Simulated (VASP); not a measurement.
# GaSb (F-43m) in VASP: a series of runs

Runs on GaSb. Level: PBEsol. Tasks: elastic constants, vibrations by perturbation theory.

Program: VASP 6.6.1. These are calculated values, not measurements. Logs are shortened: lines on timing, memory, paths and dates and some standing lists are left out, and cuts for length are marked.

**1. The cell of the first run**

The structure is cubic, space group F-43m (No. 216). The conventional cell has a = 5.492 Å, b = 5.492 Å, c = 5.492 Å, α = 90.00°, β = 90.00°, γ = 90.00°. Ga (site symmetry -43m) has 4 Sb at 2.38 Å within 3.1 Å. Sb (site symmetry -43m) has 4 Ga at 2.38 Å within 3.1 Å.

**2. Elastic constants, PBEsol**

File INCAR:

```
SYSTEM = GaSb
ALGO = Normal
EDIFF = 1E-8
ENCUT = 600
GGA = PS
IBRION = 6
ISIF = 3
ISMEAR = 0
LASPH = .TRUE.
LCHARG = .FALSE.
LREAL = .FALSE.
LWAVE = .FALSE.
NBANDS = 16
NELM = 100
NFREE = 2
NSW = 1
POTIM = 0.015
PREC = Accurate
SIGMA = 0.01
```

File KPOINTS:

```
k-points
0
G
  12 12 12
  0 0 0
```

File POSCAR:

```
GaSb
1.0
    0.0000000000      2.7461250897      2.7461250897
    2.7461250897      0.0000000000      2.7461250897
    2.7461250897      2.7461250897      0.0000000000
Ga Sb
1 1
Direct
    0.0000000000      0.0000000000      0.0000000000
    0.7500000000      0.7500000000      0.7500000000
```

Potentials or basis: VASP PAW PBE potentials, release 64 (Ga_d, Sb).

Run with:

```sh
$ cat potpaw_PBE.64/Ga_d/POTCAR potpaw_PBE.64/Sb/POTCAR > POTCAR
$ mpirun -np 1 vasp_std > vasp.out
```

OUTCAR:

```text
SYSTEM = GaSb
   EDIFF = 1E-8
   ENCUT = 600
   GGA = PS
   IBRION = 6
   ISIF = 3
   ISMEAR = 0
   LASPH = .TRUE.
   LREAL = .FALSE.
   NELM = 100
   NFREE = 2
   NSW = 1
   POTIM = 0.015
   PREC = Accurate

 ion  position               nearest neighbor table
   1  0.000  0.000  0.000-   2 2.38   2 2.38   2 2.38   2 2.38
   2  0.750  0.750  0.750-   1 2.38   1 2.38   1 2.38   1 2.38

  LATTYP: Found a face centered cubic cell.
 ALAT       =     5.4922501794

  Lattice vectors:

 A1 = (   0.0000000000,   2.7461250897,   2.7461250897)
 A2 = (   2.7461250897,   0.0000000000,   2.7461250897)
 A3 = (   2.7461250897,   2.7461250897,   0.0000000000)

Analysis of symmetry for initial positions (statically):
=====================================================================
 Subroutine PRICEL returns:
 Original cell was already a primitive cell.

 Routine SETGRP: Setting up the symmetry group for a
 face centered cubic supercell.

 Subroutine GETGRP returns: Found 24 space group operations
 (whereof 24 operations were pure point group operations)
 out of a pool of 48 trial point group operations.

The static configuration has the point symmetry T_d .

Analysis of symmetry for dynamics (positions and initial velocities):
=====================================================================
 Subroutine PRICEL returns:
 Original cell was already a primitive cell.

 Routine SETGRP: Setting up the symmetry group for a
 face centered cubic supercell.

 Subroutine GETGRP returns: Found 24 space group operations
 (whereof 24 operations were pure point group operations)
 out of a pool of 48 trial point group operations.

The dynamic configuration has the point symmetry T_d .

 Subroutine INISYM returns: Found 24 space group operations
 (whereof 24 operations are pure point group operations),
 and found     1 'primitive' translations

----------------------------------------------------------------------------------------

                                     Primitive cell

  volume of cell :      41.4182

  direct lattice vectors                    reciprocal lattice vectors
     0.000000000  2.746125090  2.746125090    -0.182074736  0.182074736  0.182074736
     2.746125090  0.000000000  2.746125090     0.182074736 -0.182074736  0.182074736
     2.746125090  2.746125090  0.000000000     0.182074736  0.182074736 -0.182074736

  length of vectors
     3.883607346  3.883607346  3.883607346     0.315362693  0.315362693  0.315362693

  position of ions in fractional coordinates (direct lattice)
     0.000000000  0.000000000  0.000000000
     0.750000000  0.750000000  0.750000000

  ion indices of the primitive-cell ions
   primitive index   ion index
                 1           1
                 2           2

----------------------------------------------------------------------------------------

 KPOINTS: k-points

Automatic generation of k-mesh.
 Grid dimensions read from file:
 generate k-points for:   12   12   12

 Generating k-lattice:

  Cartesian coordinates                     Fractional coordinates (reciprocal lattice)
    -0.015172895  0.015172895  0.015172895     0.083333333  0.000000000  0.000000000
     0.015172895 -0.015172895  0.015172895     0.000000000  0.083333333  0.000000000
     0.015172895  0.015172895 -0.015172895     0.000000000  0.000000000  0.083333333

  Length of vectors
     0.026280224  0.026280224  0.026280224

  Shift w.r.t. Gamma in fractional coordinates (k-lattice)
     0.000000000  0.000000000  0.000000000

 Subroutine IBZKPT returns following result:
 ===========================================

 Found     72 irreducible k-points:

 Following reciprocal coordinates:
            Coordinates               Weight
  0.000000  0.000000  0.000000      1.000000
  0.083333  0.000000  0.000000      8.000000
  0.166667  0.000000  0.000000      8.000000
  0.250000  0.000000  0.000000      8.000000
  0.333333  0.000000  0.000000      8.000000
[... 47 lines left out ...]
   TEBEG  =    0.0;   TEEND  =   0.0 temperature during run
   PSTRESS=    0.0 pullay stress
   NELECT =      18.0000    total number of electrons
   NUPDOWN=      -1.0000    fix difference up-down
   EMIN   =  10.00;   EMAX   =-10.00  energy-range for DOS
   EFERMI =   0.00;   METHOD = LEGACY
   ISMEAR =     0;   SIGMA  =   0.01  broadening in eV -4-tet -1-fermi 0-gaus
   EFERMI_NEDOS =   21; number of points for ismear=-14 and -15
   IALGO  =     38    algorithm
   IMIX   =      4    mixing-type and parameters
     AMIX     =   0.40;   BMIX     =  1.00
     AMIX_MAG =   1.60;   BMIX_MAG =  1.00
  volume/ion in A,a.u.               =      20.71       139.75
  Fermi-wavevector in a.u.,A,eV,Ry     =   1.240039  2.343334 20.921635  1.537697
  Thomas-Fermi vector in A             =   2.374497
   LORBIT       =      0    0 simple, 1 ext, 2 COOP (PROOUT), +10 PAW based schemes
   GGA     = PS    functional components
   LHFCALC =     F    Hartree Fock is set to
   AEXX    =    0.0000 exact exchange contribution
   IVDW    =     0    specifies the selected vdW correction
   LEPSILON=     F    determine dielectric tensor
   LRPA    =     F    only Hartree local field effects (RPA)
 finite differences with symmetry
 non-spin polarized calculation
 Gauss-broadening in eV      SIGMA  =   0.01
  energy-cutoff  :      600.00
  volume of cell :       41.42
 maximum number of plane-waves:      1411
   NGX = 15   NGY = 15   NGZ = 15

--------------------------------------- Ionic step        1  -------------------------------------------

 number of electron      17.9999994 magnetization

 Free energy of the ion-electron system (eV)
  ---------------------------------------------------
  ext. energy  EPLUGINS =         0.00000000
  ---------------------------------------------------
  free energy    TOTEN  =        -6.86997884 eV

  energy without entropy =       -6.86997884  energy(sigma->0) =       -6.86997884

------------------------ aborting loop because EDIFF is reached ----------------------------------------

  FORCE on cell =-STRESS in cart. coord.  units (eV):
  Direction    XX          YY          ZZ          XY          YZ          ZX
  --------------------------------------------------------------------------------------
  -------------------------------------------------------------------------------------
  Total        9.1247152      9.1247152      9.1247152      0.0000000      0.0000000      0.0000000
  in kB      352.9709425    352.9709425    352.9709425      0.0000000      0.0000000      0.0000000
  external PRESSURE =     352.9709425 kB  Pullay stress =       0.0000000 kB
[... 89 lines left out ...]
  FREE ENERGIE OF THE ION-ELECTRON SYSTEM (eV)
  ---------------------------------------------------
  free  energy   TOTEN  =        -6.7271296764 eV

  energy  without entropy=       -6.7271207126  energy(sigma->0) =       -6.72712519

[... ionic steps 4 to 14 ...]

--------------------------------------- Ionic step       15  -------------------------------------------

 number of electron      17.9999998 magnetization

------------------------ aborting loop because EDIFF is reached ----------------------------------------
[... 67 lines left out ...]
--------------------------------------- Ionic step       17  -------------------------------------------

 number of electron      17.9999994 magnetization

 Free energy of the ion-electron system (eV)
  ---------------------------------------------------
  ext. energy  EPLUGINS =         0.00000000
  ---------------------------------------------------
  free energy    TOTEN  =        -6.86806514 eV

  energy without entropy =       -6.86806514  energy(sigma->0) =       -6.86806514

 E-fermi :   8.8105     XC(G=0): -10.7514

 val. band max:        8.7809342000   @ k =   0.0000   0.0000   0.0000
 cond. band min:       8.8421204267   @ k =   0.0000   0.4167   0.4167
 fundamental gap:      0.0611862267
 Fermi energy:         8.8104585859

 k-point     1 :       0.0000    0.0000    0.0000
  band No.  band energies     occupation
      1      -7.3605      2.00000
      2      -7.3563      2.00000
      3      -7.3509      2.00000
      4      -7.2301      2.00000
      5      -7.2298      2.00000
      6      -5.5781      2.00000
[... 433 lines left out ...]
      3      -7.3163      2.00000
      4      -7.2377      2.00000
      5      -7.2315      2.00000
      6      -2.6748      2.00000
[... 8 lines left out ...]
     15      18.0812      0.00000
     16      18.6512      0.00000

 [... further k-points ...]

------------------------ aborting loop because EDIFF is reached ----------------------------------------

  FORCE on cell =-STRESS in cart. coord.  units (eV):
  Direction    XX          YY          ZZ          XY          YZ          ZX
  --------------------------------------------------------------------------------------
  -------------------------------------------------------------------------------------
  Total        9.1222523      9.1292182      9.1292182      0.0000000     -0.3532485      0.0000000
  in kB      352.8756713    353.1451352    353.1451352      0.0000000    -13.6646969      0.0000000
  external PRESSURE =     353.0553139 kB  Pullay stress =       0.0000000 kB
[... 17 lines left out ...]
  FREE ENERGIE OF THE ION-ELECTRON SYSTEM (eV)
  ---------------------------------------------------
  free  energy   TOTEN  =        -6.8680651443 eV

  energy  without entropy=       -6.8680651431  energy(sigma->0) =       -6.86806514

 INTERNAL STRAIN TENSORS FROM STRAINED CELLS
 ============================================

 INTERNAL STRAIN TENSOR FOR ION    1 for displacements in x,y,z  (eV/Angst):
          X           Y           Z          XY          YZ          ZX
  --------------------------------------------------------------------------------
  x    -0.00000     0.00000     0.00000     0.00000   -23.55234     0.00000
  y    -0.00000    -0.00000     0.00000     0.00000     0.00000   -23.55250
  z    -0.00000    -0.00000    -0.00000   -23.55314     0.00000     0.00000

 INTERNAL STRAIN TENSORS FROM DISPLACED ATOMS
 ============================================

 INTERNAL STRAIN TENSOR FOR ION    1 for displacements in x,y,z  (eV/Angst):
          X           Y           Z          XY          YZ          ZX
  --------------------------------------------------------------------------------
  x     0.00000     0.00000     0.00000     0.00000   -23.55583     0.00000
  y     0.00000     0.00000     0.00000     0.00000     0.00000   -23.55583
  z     0.00000     0.00000     0.00000   -23.55583     0.00000     0.00000

 INTERNAL STRAIN TENSOR FOR ION    2 for displacements in x,y,z  (eV/Angst):
          X           Y           Z          XY          YZ          ZX
  --------------------------------------------------------------------------------
  x    -0.00000     0.00000     0.00000     0.00000    23.54393     0.00000
  y     0.00000    -0.00000     0.00000     0.00000     0.00000    23.54393
  z     0.00000     0.00000    -0.00000    23.54393     0.00000     0.00000

 Eigenvectors and eigenvalues of the dynamical matrix
 ----------------------------------------------------

   1 f  =    9.680496 THz    60.824348 2PiTHz  322.906575 cm-1    40.035295 meV
             X         Y         Z           dx          dy          dz
      0.000000  0.000000  0.000000     0.000000    0.797260    0.000000
      4.119188  4.119188  4.119188     0.000000   -0.603636    0.000000
[... 21 lines left out ...]
   6 f/i=    0.002382 THz     0.014966 2PiTHz    0.079453 cm-1     0.009851 meV
             X         Y         Z           dx          dy          dz
      0.000000  0.000000  0.000000     0.000000    0.000000   -0.603636
      4.119188  4.119188  4.119188     0.000000    0.000000   -0.797260

--------------------------------------------------------------------------------------------------------

 ELASTIC MODULI CONTR FROM IONIC RELAXATION (kBar)
 Direction    XX          YY          ZZ          XY          YZ          ZX
 --------------------------------------------------------------------------------
 XX          -0.0000     -0.0000     -0.0000      0.0000      0.0000      0.0000
 YY          -0.0000     -0.0000     -0.0000      0.0000      0.0000      0.0000
 ZZ          -0.0000     -0.0000     -0.0000      0.0000      0.0000      0.0000
 XY           0.0000      0.0000      0.0000  -1261.8432      0.0000      0.0000
 YZ           0.0000      0.0000      0.0000      0.0000  -1261.8432      0.0000
 ZX           0.0000      0.0000      0.0000      0.0000      0.0000  -1261.8432
 --------------------------------------------------------------------------------

 TOTAL ELASTIC MODULI (kBar)
 Direction    XX          YY          ZZ          XY          YZ          ZX
 --------------------------------------------------------------------------------
 XX        1715.1780   1449.7042   1449.7042      0.0000      0.0000      0.0000
 YY        1449.7042   1715.1780   1449.7042     -0.0000      0.0000      0.0000
 ZZ        1449.7042   1449.7042   1715.1780      0.0000     -0.0000      0.0000
 XY           0.0000     -0.0000      0.0000    324.3856      0.0000      0.0000
 YZ           0.0000      0.0000     -0.0000      0.0000    324.3856      0.0000
 ZX           0.0000      0.0000      0.0000      0.0000      0.0000    324.3856
 --------------------------------------------------------------------------------
```

Wall time 15 min (1 thread of Intel Xeon 6975P-C (Granite Rapids), shared host); peak memory 0.69 GiB.

What came out:

```
Elastic constants C11, C12, C44                         : 207, 180, 32 GPa
Voigt bulk modulus                                      : 189 GPa
Highest phonon frequency at Γ, LO-TO splitting left out : 323 cm⁻¹
```

Phonon frequencies in cm⁻¹ (negative: imaginary):
| q point | frequencies |
| --- | --- |
| (0.000, 0.000, 0.000) | 0 0 0 323 323 323 |

Elastic tensor in Voigt notation (GPa, in the Cartesian axes of the cell as first typed):
```
207 180 180   0   0   0
180 207 180   0   0   0
180 180 207   0   0   0
  0   0   0  32   0   0
  0   0   0   0  32   0
  0   0   0   0   0  32
```

Clamped-ion elastic tensor (GPa):
```
207 180 180   0   0   0
180 207 180   0   0   0
180 180 207   0   0   0
  0   0   0 159   0   0
  0   0   0   0 159   0
  0   0   0   0   0 159
```

Note on the elastic constants: the cell is under a pressure of 35.3 GPa, the mean of the first three numbers on OUTCAR's first "in kB" line. By convention, VASP's IBRION = 6 tables give the curvature of the energy in logarithmic strain, while the moduli and stability follow from the slopes of stress against strain. In a stressed cell the two differ by the pressure in the nine constants of the upper-left block (C11, C12, …, C33). So 35.3 GPa was added to those nine, and the others, such as C44, are unchanged. That makes C11 207 GPa in place of 172, and the Voigt bulk modulus 189 GPa in place of 154. The table in the OUTCAR excerpt is as VASP printed it.

Caveat: the cell is under stress, which shifts elastic constants; the PAW data sets were made with another functional, which shifts forces and pressure a little; spin-orbit coupling is left out, which moves the levels of the heavy elements.

(Continued in part 2 of 2.)
